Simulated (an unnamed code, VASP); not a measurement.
## Two plane-wave programs on VMoS4

```
V Mo S
1.0
     0.00000    3.90609    3.90609
     3.90609    0.00000    3.90609
     3.90609    3.90609    0.00000
V Mo S
1 1 4
Cartesian
  1.9530 1.9530 1.9530
  0.0000 0.0000 0.0000
  4.8854 2.9267 2.9267
  2.9267 4.8854 2.9267
  2.9267 2.9267 4.8854
  4.8854 4.8854 4.8854
```

Change from the starting cell: species swapped into the TmInCo4 type (F-43m, No. 216).

Alike in both runs: task relaxation of cell and atoms; functional PBE; k mesh 4 × 4 × 4; occupations gaussian, width 0.1 eV; collinear spin.

|  | VASP | unnamed code |
| --- | --- | --- |
| version | VASP 6.6.1 | unnamed code |
| potentials or method | VASP PAW PBE potentials, release 64 (V_sv, Mo_sv, S), cutoff 600 eV | scalar-relativistic, plane waves, PAW |
| valence electrons in the cell | 51 | 51 |

```csv
,VASP,unnamed code,unnamed code less VASP
"gap on the k mesh at the Fermi level, each at its own relaxed structure (eV)",none,none,-
net moment per atom (μB),0.00,0.18,+0.181
size of the moment on the site where the two differ most (μB),0.00,2.19,+2.193
relaxed volume (Å³/atom),14.65,15.40,+0.746
relaxed length of the cell vector where the two differ most in proportion (Å),4.991,5.074,+0.0833
```

The net moments are unlike, so the other rows may belong to different states. Site moments also hang on the region over which each program counts them. A gap of «none» marks a metal or a gap that the smearing closes. The unnamed code's warnings: seeded moment not kept.

Noted on VASP's run: the volume moved by over 15 %.

Run times:

- unnamed code: 119 s of wall time on 1 thread of an Intel Xeon at 2.5 GHz (Skylake/Cascade Lake), started by `dft run input.yaml --threads 1 --pin off --max-ram 2560MiB --backend cpu --events-out ev --progress --plain --runs-dir out`.

Each time is that of a single run on a host shared with other jobs, which can slow it. The unnamed code's time covers its whole relaxation, of 6 steps. The unnamed code was a development build.
